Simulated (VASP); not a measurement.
GaSb: single point with PBE+D3(BJ)

GaSb, a slab with vacuum:

```
Ga Sb
1.0
     4.34917    0.00000    0.00000
    -2.17458    3.76649    0.00000
     0.00000    0.00000   18.91029
Ga Sb
2 2
Direct
  0.33333 0.66667 0.27525
  0.66667 0.33333 0.51614
  0.66667 0.33333 0.23797
  0.00000 0.00000 0.47885
```

```
Program                : VASP 6.6.1
Task                   : single point
Functional             : PBE
Dispersion             : D3(BJ)
Potentials or basis    : VASP PAW PBE potentials, release 64 (Ga_d, Sb)
Cutoff                 : 400 eV
k mesh                 : 6 × 6 × 1
Occupations            : gaussian, width 0.05 eV
Spin                   : no spin polarisation
Dipole correction      : yes
Further INCAR settings : ALGO = Normal; EDIFF = 1e-06; NBANDS = 26; ISYM = 0; NELMDL = -8
```

```json
{
  "Largest force": "0.141 eV/Å",
  "Band gap on the k mesh": "0.54 eV",
  "Dispersion energy per atom": "-0.190 eV"
}
```

Forces in eV/Å, atoms in the order of the input:
```
Ga   0.000  0.000  0.123
Ga   0.000  0.000 -0.001
Sb   0.000  0.000  0.020
Sb   0.000  0.000 -0.141
```

Levels at points of the mesh, in eV from the valence-band top:
| k point | band 14 | band 15 | band 16 | band 17 | band 18 | band 19 | band 20 | band 21 | band 22 | band 23 |
| --- | --- | --- | --- | --- | --- | --- | --- | --- | --- | --- |
| (0.00, 0.00, 0.00) | -2.28 | -0.38 | -0.38 | 0.00 | 0.00 | 0.54 | 0.94 | 2.47 | 3.78 | 3.81 |
| (0.50, 0.00, 0.00) | -5.73 | -1.72 | -1.33 | -1.07 | -0.55 | 0.71 | 1.41 | 1.95 | 2.46 | 5.06 |
| (0.00, 0.50, 0.00) | -5.73 | -1.72 | -1.33 | -1.07 | -0.55 | 0.71 | 1.41 | 1.95 | 2.46 | 5.06 |
| (0.50, 0.50, 0.00) | -5.73 | -1.72 | -1.33 | -1.07 | -0.55 | 0.71 | 1.41 | 1.95 | 2.46 | 5.06 |

Wall time 3.5 min on 1 thread of Intel(R) Xeon(R) Processor (Emerald Rapids), on a shared host, peak memory 0.34 GiB.

Caveat: semilocal functionals underestimate gaps, and a narrow one can read as zero; spin-orbit coupling is left out, which moves the levels of the heavy elements.
